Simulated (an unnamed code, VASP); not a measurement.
# One calculation of MgTiN, two programs

INCAR

```
  ALGO = Normal
  EDIFF = 1E-6
  EDIFFG = -0.025
  ENCUT = 600
  GGA = PE
  IBRION = 2
  ISIF = 3
  ISMEAR = 0
  LASPH = True
  LCHARG = False
  LREAL = False
  LWAVE = False
  NELM = 80
  NSW = 80
  PREC = Accurate
  SIGMA = 0.2
```

Contents of KPOINTS:

```
k-points
0
Gamma
  6 6 2
```

The input POSCAR:

```
MgTiN
1.0
    3.3035972123     -0.0023990839     -0.0485171316
   -1.6538762737      2.8383710793      0.0153113773
   -0.1536292980     -0.0327140929     10.8720694280
Mg Ti N
2 2 2
Direct
    0.0153127395      1.0177489677     -0.0037200994
    0.0136134088      0.9629993778      0.4902171195
    0.7174853493      0.3458655164      0.2409998881
    0.6671029932      0.3353925848      0.7665572785
    0.3063974650      0.6980224299      0.2612461615
    0.2800880442      0.6399711234      0.7446996518
```

Input for the unnamed code:

```yaml
crystal:
  lattice:
    - [3.3035972123, -0.0023990839, -0.0485171316]
    - [-1.6538762737, 2.8383710793, 0.0153113773]
    - [-0.153629298, -0.0327140929, 10.872069428]
  atoms:
    - { symbol: Mg, position: [0.0153127395, 1.0177489677, -0.0037200994] }
    - { symbol: Mg, position: [0.0136134088, 0.9629993778, 0.4902171195] }
    - { symbol: Ti, position: [0.7174853493, 0.3458655164, 0.2409998881] }
    - { symbol: Ti, position: [0.6671029932, 0.3353925848, 0.7665572785] }
    - { symbol: "N", position: [0.306397465, 0.6980224299, 0.2612461615] }
    - { symbol: "N", position: [0.2800880442, 0.6399711234, 0.7446996518] }
basis:
  ecutwfc: 420
kpoints:
  mp_grid: { grid: [6, 6, 2] }
hamiltonian:
  xc: pbe
scf:
  occupations: { method: gaussian, width: 0.2 }
  lower_state_search: "off"
output:
  forces: true
  stress: true
  eigenvalues: true
relax:
  adjacent_minimum: "off"
  f_tol: 0.025
  max_steps: 60
  cell: { stress_tol: 0.25 }
```

Change from the starting cell: cell x2, atoms moved at random (sigma 0.15 Å) and cell strained at random (1.5 %), then relaxed without symmetry.

Alike in both runs: task relaxation of cell and atoms; functional PBE; k mesh 6 × 6 × 2; occupations gaussian, width 0.2 eV; no spin polarisation.

|  | VASP | unnamed code |
| --- | --- | --- |
| version | VASP 6.6.1 | unnamed code |
| potentials or method | VASP PAW PBE potentials, release 64 (Mg, Ti_sv, N), cutoff 600 eV | scalar-relativistic, plane waves, PAW |
| valence electrons in the cell | 38 | 54 |

|  | VASP | unnamed code | unnamed code less VASP |
| --- | --- | --- | --- |
| gap on the k mesh at the Fermi level, each at its own relaxed structure (eV) | none | none | - |
| relaxed volume (Å³/atom) | 13.59 | 13.64 | +0.050 |
| relaxed cell length with the largest relative difference (Å) | 9.920 | 9.937 | +0.0169 |

A gap of «none» marks a metal or a gap that the smearing closes. VASP's potentials hold 38 valence electrons a cell and the unnamed code's 54, so a difference there can come from the potentials and not from the codes.

The k mesh is coarse, so the values compare programs but aren't converged. Noted on VASP's run: the volume moved by over 15 %.

Run times:

|  | unnamed code | VASP |
| --- | --- | --- |
| wall time | 5.3 min | not given |
| run on | 1 thread | 1 core |
| processor | Intel Xeon at 2.5 GHz (Skylake/Cascade Lake) | Intel Xeon 6975P-C (Granite Rapids) |
| launch command | `dft run input.yaml --threads 1 --pin off --max-ram 2560MiB --backend cpu --events-out ev --progress --plain --runs-dir out` | `mpirun -np 1 vasp_std > vasp.out` |

Each time is that of a single run on a host shared with other jobs, which can slow it. The unnamed code's time covers its whole relaxation, of 14 steps. The unnamed code was a development build.
